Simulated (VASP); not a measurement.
GdCu, 2 atoms in the cell. The structure is cubic, space group Pm-3m (No. 221). The conventional cell has a = 3.431 Å, b = 3.431 Å, c = 3.431 Å, α = 90.00°, β = 90.00°, γ = 90.00°. Gd (site symmetry m-3m) has 8 Cu at 2.97 Å and 6 Gd at 3.43 Å within 3.9 Å. Within 3.9 Å of Cu (site symmetry m-3m) lie 8 Gd at 2.97 Å and 6 Cu at 3.43 Å. 

| Property | Result |
| --- | --- |
| Program | VASP 6.6.1 |
| Task | single point |
| Functional | LDA |
| Potentials or basis | VASP PAW PBE potentials, release 64 (Gd, Cu) |
| Cutoff | 520 eV |
| k mesh | 11 × 11 × 11 |
| Occupations | fermi-dirac, width 0.05 eV |
| Spin | collinear spin, ferromagnetic start |
| Starting moments | [7.0, 0.0] μB |
| Dipole correction | no |
| Further INCAR settings | ALGO = Normal; EDIFF = 1e-06; NBANDS = 26 |

Potentials or basis: VASP PAW PBE potentials, release 64 (Gd, Cu).

Launch:

```console
$ cat potpaw_PBE.64/Gd/POTCAR potpaw_PBE.64/Cu/POTCAR > POTCAR
$ mpirun -np 1 vasp_std > vasp.out
```

Hardware: 1 thread of Intel(R) Xeon(R) 6975P-C (Granite Rapids), with other jobs on the host.

Task: How long does it take, and how much memory?

Result: Wall time 91 s on 1 thread of Intel(R) Xeon(R) 6975P-C (Granite Rapids) (shared host), peak memory 0.23 GiB. Counts: scf iterations 20, k points 56.
